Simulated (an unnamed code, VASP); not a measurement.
**One calculation of B26P27Au, two programs**

```xyz
54
Lattice="0.0000 6.8070 6.8070 6.8070 0.0000 6.8070 6.8070 6.8070 0.0000" Properties=species:S:1:pos:R:3 pbc="T T T"
Au    0.0000    0.0000    0.0000
B     2.2690    2.2690    0.0000
B     4.5380    4.5380    0.0000
B     2.2690    0.0000    2.2690
B     4.5380    2.2690    2.2690
B     6.8070    4.5380    2.2690
B     4.5380    0.0000    4.5380
B     6.8070    2.2690    4.5380
B     9.0760    4.5380    4.5380
B     0.0000    2.2690    2.2690
B     2.2690    4.5380    2.2690
B     4.5380    6.8070    2.2690
B     2.2690    2.2690    4.5380
B     4.5380    4.5380    4.5380
B     6.8070    6.8070    4.5380
B     4.5380    2.2690    6.8070
B     6.8070    4.5380    6.8070
B     9.0760    6.8070    6.8070
B     0.0000    4.5380    4.5380
B     2.2690    6.8070    4.5380
B     4.5380    9.0760    4.5380
B     2.2690    4.5380    6.8070
B     4.5380    6.8070    6.8070
B     6.8070    9.0760    6.8070
B     4.5380    4.5380    9.0760
B     6.8070    6.8070    9.0760
B     9.0760    9.0760    9.0760
P     1.1345    1.1345    1.1345
P     3.4035    3.4035    1.1345
P     5.6725    5.6725    1.1345
P     3.4035    1.1345    3.4035
P     5.6725    3.4035    3.4035
P     7.9415    5.6725    3.4035
P     5.6725    1.1345    5.6725
P     7.9415    3.4035    5.6725
P    10.2105    5.6725    5.6725
P     1.1345    3.4035    3.4035
P     3.4035    5.6725    3.4035
P     5.6725    7.9415    3.4035
P     3.4035    3.4035    5.6725
P     5.6725    5.6725    5.6725
P     7.9415    7.9415    5.6725
P     5.6725    3.4035    7.9415
P     7.9415    5.6725    7.9415
P    10.2105    7.9415    7.9415
P     1.1345    5.6725    5.6725
P     3.4035    7.9415    5.6725
P     5.6725   10.2105    5.6725
P     3.4035    5.6725    7.9415
P     5.6725    7.9415    7.9415
P     7.9415   10.2105    7.9415
P     5.6725    5.6725   10.2105
P     7.9415    7.9415   10.2105
P    10.2105   10.2105   10.2105
```

Alike in both runs: task electric field gradients; functional PBE; k mesh 3 × 3 × 3; occupations fermi-dirac, width 0.01 eV; no spin polarisation.

```csv
,VASP,unnamed code
version,VASP 6.6.1,unnamed code
potentials or method,"VASP PAW PBE potentials, release 64 (Au, B, P)","plane-wave PAW, scalar-relativistic"
plane-wave cutoff (eV),520,420
valence electrons in the cell,224,232
```

The unnamed code gave:

```
pressure (GPa)                                       : 9.9
rms of the force components (eV/Å)                   : 1.833
size of Vzz on the site where it differs most (V/Å²) : 33.1
```

Question: Which values does VASP return?

Answer: Pressure (GPa): 9.6; rms of the force components (eV/Å): 1.823; size of Vzz on the site where it differs most (V/Å²): 39.3.

Atom by atom the forces differ by 0.010 eV/Å (rms over components). VASP's potentials hold 224 valence electrons a cell and the unnamed code's 232, so a difference there can come from the potentials and not from the codes.

Neither program's run includes spin-orbit coupling.

How long it took:

- unnamed code: 62 s of wall time on 1 thread of an Intel Xeon Platinum 8375C (Ice Lake), started by `dft run input.yaml --threads 1 --pin off --max-ram 3072MiB --backend cpu --events-out ev --progress --plain --runs-dir out`.

Each time is that of a single run on a shared host, so it is rough. A time includes anything else that the run computed. The unnamed code was a development build.
